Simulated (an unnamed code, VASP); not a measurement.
**Two plane-wave programs on CdF2**

The input POSCAR:

```
CdF2
1.0
    0.0000000000      2.6940000000      2.6940000000
    2.3909250000      0.0000000000      2.6940000000
    2.3909250000      2.6940000000      0.0000000000
Cd F
1 2
Direct
    0.0000000000      0.0000000000      0.0000000000
    0.2500000000      0.2500000000      0.2500000000
    0.7500000000      0.7500000000      0.7500000000
```

The input INCAR.step1:

```
SYSTEM = CdF2
  PREC = Accurate
  ENCUT = 770
  ISMEAR = 0
  SIGMA = 0.05
  LREAL = .FALSE.
  LASPH = .TRUE.
  NELM = 120
  NBANDS = 24
  GGA = PE
  ALGO = Normal
  EDIFF = 1E-5
  LWAVE = .TRUE.
  LCHARG = .FALSE.
  GGA_COMPAT = .FALSE.
```

INCAR.step2

```
SYSTEM = CdF2
  PREC = Accurate
  ENCUT = 770
  EDIFF = 1E-6
  ISMEAR = 0
  SIGMA = 0.05
  LREAL = .FALSE.
  LASPH = .TRUE.
  NELM = 120
  ALGO = Normal
  ISIF = 2
  LWAVE = .FALSE.
  LCHARG = .TRUE.
  METAGGA = R2SCAN
  LMIXTAU = .TRUE.
  LELF = .TRUE.
  LVHAR = .TRUE.
  NBANDS = 24
  ISTART = 1
  GGA_COMPAT = .FALSE.
```

Contents of KPOINTS:

```
regular mesh
0
G
  8 8 8
  0 0 0
```

Input for the unnamed code:

```yaml
crystal:
  lattice:
    - [0.0, 2.694, 2.694]
    - [2.390925, 0.0, 2.694]
    - [2.390925, 2.694, 0.0]
  atoms:
    - { symbol: Cd, position: [0.0, 0.0, 0.0] }
    - { symbol: F, position: [0.25, 0.25, 0.25] }
    - { symbol: F, position: [0.75, 0.75, 0.75] }
basis:
  ecutwfc: 500
kpoints:
  mp_grid: { grid: [8, 8, 8] }
hamiltonian:
  xc: r2scan
scf:
  occupations: { method: gaussian, width: 0.05 }
output:
  forces: true
  stress: true
  eigenvalues: true
```

Change from the starting cell: strain -0.1125 x Voigt [1, 0, 0, 0, 0, 0], atoms carried along.

Alike in both runs: task single point; functional r2SCAN; k mesh 8 × 8 × 8; occupations gaussian, width 0.05 eV; no spin polarisation.

```csv
,VASP,unnamed code
version,VASP 6.6.1,unnamed code
potentials or method,"VASP PAW PBE potentials, release 64 (Cd_sv_GW, F)","scalar-relativistic, plane waves, PAW"
plane-wave cutoff (eV),770,500
valence electrons in the cell,34,34
```

VASP gave:

```
gap on the k mesh at the Fermi level (eV)                     : 3.81
least direct gap on the mesh (eV)                             : 4.30
pressure (GPa)                                                : 17.3
traceless stress, the component that is largest in VASP (GPa) : 11.15
```

Task: Estimate the unnamed code's values.

Result: gap on the k mesh at the Fermi level (eV): 3.82; least direct gap on the mesh (eV): 4.30; pressure (GPa): 17.8; traceless stress, the component that is largest in VASP (GPa): 11.12.

VASP's potentials were made for PBE, not for r2SCAN. With one functional, cell and mesh, what is left measures potentials, basis and numerics.

Time and hardware:

- unnamed code: 6.3 s of wall time on 1 thread of an Arm Neoverse V1, started by `dft run input.yaml --threads 1 --pin off --max-ram 2560MiB --backend cpu --events-out ev --progress --plain --runs-dir out`.

Each time is that of a single run on a host shared with other jobs, which can slow it. A time includes anything else that the run computed. The unnamed code was a development build.
